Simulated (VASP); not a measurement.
# GaAs (F-43m) in VASP: single point with r2SCAN

Aim: the single point of GaAs with r2SCAN.

Program: VASP 6.6.1. These are calculated values, not measurements. Logs are shortened: lines on timing, memory, paths and dates and some standing lists are left out, and cuts for length are marked.

### Step 1. The cell of the first run

Symmetry: F-43m, No. 216, cubic system. The conventional cell has a = 5.666 Å, b = 5.666 Å, c = 5.666 Å, α = 90.00°, β = 90.00°, γ = 90.00°. Ga (site symmetry -43m) has 4 As at 2.45 Å within 3.2 Å. As (site symmetry -43m) has 4 Ga at 2.45 Å within 3.2 Å.

### Step 2. Single point, r2SCAN

Contents of POSCAR:

```
GaAs
1.0
    0.0000000000      2.8330607998      2.8330607998
    2.8330607998      0.0000000000      2.8330607998
    2.8330607998      2.8330607998      0.0000000000
Ga As
1 1
Direct
    0.0000000000      0.0000000000      0.0000000000
    0.7500000000      0.7500000000      0.7500000000
```

Contents of INCAR.step1:

```
  PREC = Accurate
  ENCUT = 550
  ISMEAR = 0
  SIGMA = 0.01
  LREAL = F
  LASPH = T
  NELM = 120
  NBANDS = 16
  GGA = PE
  ALGO = Normal
  EDIFF = 1E-5
  LWAVE = T
  LCHARG = F
  GGA_COMPAT = F
```

Contents of INCAR.step2:

```
  PREC = Accurate
  ENCUT = 550
  EDIFF = 1E-6
  ISMEAR = 0
  SIGMA = 0.01
  LREAL = F
  LASPH = T
  NELM = 120
  ALGO = Normal
  ISIF = 2
  LWAVE = F
  LCHARG = F
  METAGGA = R2SCAN
  LMIXTAU = T
  NBANDS = 16
  ISTART = 1
  GGA_COMPAT = F
```

Contents of KPOINTS:

```
regular mesh
0
Gamma
  8 8 8
```

Potentials or basis: VASP PAW PBE potentials, release 64 (Ga_d, As).

Started as:

```
> cat potpaw_PBE.64/Ga_d/POTCAR potpaw_PBE.64/As/POTCAR > POTCAR
> cp INCAR.step1 INCAR
> mpirun -np 1 vasp_std > vasp.out
> cp INCAR.step2 INCAR
> mpirun -np 1 vasp_std > vasp.out
```

OUTCAR:

```text
PREC = Accurate
   ENCUT = 550
   EDIFF = 1E-6
   ISMEAR = 0
   LREAL = F
   LASPH = T
   NELM = 120
   ISIF = 2
   METAGGA = R2SCAN
   ISTART = 1

 ion  position               nearest neighbor table
   1  0.000  0.000  0.000-   2 2.45   2 2.45   2 2.45   2 2.45
   2  0.750  0.750  0.750-   1 2.45   1 2.45   1 2.45   1 2.45

  LATTYP: Found a face centered cubic cell.
 ALAT       =     5.6661215996

  Lattice vectors:

 A1 = (   0.0000000000,   2.8330607998,   2.8330607998)
 A2 = (   2.8330607998,   0.0000000000,   2.8330607998)
 A3 = (   2.8330607998,   2.8330607998,   0.0000000000)

Analysis of symmetry for initial positions (statically):
=====================================================================
 Subroutine PRICEL returns:
 Original cell was already a primitive cell.

 Routine SETGRP: Setting up the symmetry group for a
 face centered cubic supercell.

 Subroutine GETGRP returns: Found 24 space group operations
 (whereof 24 operations were pure point group operations)
 out of a pool of 48 trial point group operations.

The static configuration has the point symmetry T_d .

Analysis of symmetry for dynamics (positions and initial velocities):
=====================================================================
 Subroutine PRICEL returns:
 Original cell was already a primitive cell.

 Routine SETGRP: Setting up the symmetry group for a
 face centered cubic supercell.

 Subroutine GETGRP returns: Found 24 space group operations
 (whereof 24 operations were pure point group operations)
 out of a pool of 48 trial point group operations.

The dynamic configuration has the point symmetry T_d .

 Subroutine INISYM returns: Found 24 space group operations
 (whereof 24 operations are pure point group operations),
 and found     1 'primitive' translations

----------------------------------------------------------------------------------------

                                     Primitive cell

  volume of cell :      45.4776

  direct lattice vectors                    reciprocal lattice vectors
     0.000000000  2.833060800  2.833060800    -0.176487564  0.176487564  0.176487564
     2.833060800  0.000000000  2.833060800     0.176487564 -0.176487564  0.176487564
     2.833060800  2.833060800  0.000000000     0.176487564  0.176487564 -0.176487564

  length of vectors
     4.006553006  4.006553006  4.006553006     0.305685428  0.305685428  0.305685428

  position of ions in fractional coordinates (direct lattice)
[... 79 lines left out ...]
   EDIFF  = 0.1E-05   stopping-criterion for ELM
   LREAL  =      F    real-space projection
   EDIFFG = 0.1E-04   stopping-criterion for IOM
   NSW    =      0    number of steps for IOM
   IBRION =     -1    ionic relax: 0-MD 1-quasi-New 2-CG
   NFREE  =      0    steps in history (QN), initial steepest desc. (CG)
   ISIF   =      2    stress and relaxation
   ISYM   =      2    0-nonsym 1-usesym 2-fastsym
   POTIM  = 0.5000    time-step for ionic-motion
   TEBEG  =    0.0;   TEEND  =   0.0 temperature during run
   PSTRESS=    0.0 pullay stress
   NELECT =      18.0000    total number of electrons
   NUPDOWN=      -1.0000    fix difference up-down
   EMIN   =  10.00;   EMAX   =-10.00  energy-range for DOS
   EFERMI =   0.00;   METHOD = LEGACY
   ISMEAR =     0;   SIGMA  =   0.01  broadening in eV -4-tet -1-fermi 0-gaus
   EFERMI_NEDOS =   21; number of points for ismear=-14 and -15
   IALGO  =     38    algorithm
   IMIX   =      4    mixing-type and parameters
     AMIX     =   0.40;   BMIX     =  1.00
     AMIX_MAG =   1.60;   BMIX_MAG =  1.00
  volume/ion in A,a.u.               =      22.74       153.45
  Fermi-wavevector in a.u.,A,eV,Ry     =   1.201987  2.271426 19.657327  1.444773
  Thomas-Fermi vector in A             =   2.337781
   LORBIT       =      0    0 simple, 1 ext, 2 COOP (PROOUT), +10 PAW based schemes
   METAGGA = R2SCAN    functional components
   LHFCALC =     F    Hartree Fock is set to
   AEXX    =    0.0000 exact exchange contribution
   IVDW    =     0    specifies the selected vdW correction
   LEPSILON=     F    determine dielectric tensor
   LRPA    =     F    only Hartree local field effects (RPA)
 non-spin polarized calculation
 Gauss-broadening in eV      SIGMA  =   0.01
  energy-cutoff  :      550.00
  volume of cell :       45.48
 maximum number of plane-waves:      1363
   NGX = 15   NGY = 15   NGZ = 15

 number of electron      18.0000010 magnetization

 Free energy of the ion-electron system (eV)
  ---------------------------------------------------
  ext. energy  EPLUGINS =         0.00000000
  ---------------------------------------------------
  free energy    TOTEN  =       -27.05318958 eV

  energy without entropy =      -27.05318958  energy(sigma->0) =      -27.05318958

 E-fermi :   3.7166     XC(G=0): -10.2236

 val. band max:        3.6174085272   @ k =   0.0000   0.0000   0.0000
 cond. band min:       4.5607293529   @ k =   0.0000   0.0000   0.0000
 fundamental gap:      0.9433208256
 Fermi energy:         3.7166466789

 k-point     1 :       0.0000    0.0000    0.0000
  band No.  band energies     occupation
      1     -11.6076      2.00000
      2     -11.6076      2.00000
      3     -11.6076      2.00000
      4     -11.5196      2.00000
      5     -11.5196      2.00000
      6      -9.5443      2.00000
[... 433 lines left out ...]
      3     -11.5733      2.00000
      4     -11.5241      2.00000
      5     -11.5159      2.00000
      6      -7.3588      2.00000
[... 8 lines left out ...]
     15      15.8961      0.00000
     16      16.4654      0.00000

 [... further k-points ...]

------------------------ aborting loop because EDIFF is reached ----------------------------------------

  FORCE on cell =-STRESS in cart. coord.  units (eV):
  Direction    XX          YY          ZZ          XY          YZ          ZX
  --------------------------------------------------------------------------------------
  -------------------------------------------------------------------------------------
  Total        0.0353732      0.0353732      0.0353732      0.0000000     -0.0000000     -0.0000000
  in kB        1.2462002      1.2462002      1.2462002      0.0000000     -0.0000000     -0.0000000
  external PRESSURE =       1.2462002 kB  Pullay stress =       0.0000000 kB

 VOLUME and BASIS-vectors are now :
 -----------------------------------------------------------------------------
  energy-cutoff  :      550.00
  volume of cell :       45.48
      direct lattice vectors                 reciprocal lattice vectors
     0.000000000  2.833060800  2.833060800    -0.176487564  0.176487564  0.176487564
     2.833060800  0.000000000  2.833060800     0.176487564 -0.176487564  0.176487564
     2.833060800  2.833060800  0.000000000     0.176487564  0.176487564 -0.176487564

 POSITION                                       TOTAL-FORCE (eV/Angst)
 -----------------------------------------------------------------------------------
      0.00000      0.00000      0.00000        -0.000000     -0.000000     -0.000000
      4.24959      4.24959      4.24959         0.000000      0.000000      0.000000
 -----------------------------------------------------------------------------------
    total drift:                                0.000000      0.000000      0.000000

  FREE ENERGIE OF THE ION-ELECTRON SYSTEM (eV)
  ---------------------------------------------------
  free  energy   TOTEN  =       -27.0531895794 eV

  energy  without entropy=      -27.0531895794  energy(sigma->0) =      -27.05318958
```

OUTCAR.step1:

```text
PREC = Accurate
   ENCUT = 550
   ISMEAR = 0
   LREAL = F
   LASPH = T
[... 676 lines left out ...]
 -----------------------------------------------------------------------------------
      0.00000      0.00000      0.00000        -0.000000     -0.000000     -0.000000
      4.24959      4.24959      4.24959         0.000000      0.000000      0.000000
 -----------------------------------------------------------------------------------
    total drift:                               -0.000000     -0.000000     -0.000001

  FREE ENERGIE OF THE ION-ELECTRON SYSTEM (eV)
  ---------------------------------------------------
  free  energy   TOTEN  =        -8.2530494017 eV

  energy  without entropy=       -8.2530494017  energy(sigma->0) =       -8.25304940
```

OSZICAR.step1:

```text
N       E                     dE             d eps       ncg     rms          rms(c)
DAV:   1     0.854866902475E+02    0.85487E+02   -0.91948E+03   936   0.157E+03
DAV:   2    -0.161035874586E+01   -0.87097E+02   -0.83026E+02  1048   0.317E+02
DAV:   3    -0.831154468406E+01   -0.67012E+01   -0.66831E+01  1144   0.672E+01
DAV:   4    -0.841076024979E+01   -0.99216E-01   -0.99204E-01  1152   0.912E+00
DAV:   5    -0.841218013982E+01   -0.14199E-02   -0.14198E-02  1136   0.100E+00    0.288E+00
DAV:   6    -0.827114908637E+01    0.14103E+00   -0.21113E-01  1416   0.789E+00    0.174E+00
DAV:   7    -0.825168747956E+01    0.19462E-01   -0.63061E-02  1128   0.180E+00    0.560E-01
DAV:   8    -0.825253201898E+01   -0.84454E-03   -0.10276E-02  1136   0.114E+00    0.107E-01
DAV:   9    -0.825293099362E+01   -0.39897E-03   -0.93608E-04  1088   0.361E-01    0.507E-02
DAV:  10    -0.825299815899E+01   -0.67165E-04   -0.72250E-05  1248   0.876E-02    0.275E-02
DAV:  11    -0.825304912172E+01   -0.50963E-04   -0.71436E-05  1016   0.637E-02    0.310E-03
DAV:  12    -0.825304940165E+01   -0.27993E-06   -0.11187E-06   896   0.155E-02
   1 F= -.82530494E+01 E0= -.82530494E+01  d E =-.976371E-44
```

Wall time 50 s (1 thread of Intel Xeon Platinum 8375C at 2.90GHz (Ice Lake), shared host); peak memory 0.19 GiB.

What came out:

| Quantity | Value |
| --- | --- |
| Free energy | -27.0532 eV |
| Pressure | 0.1 GPa |
| Band gap on the k mesh | 0.94 eV |

Caveat: the PAW data sets were made with another functional, which shifts forces and pressure a little.
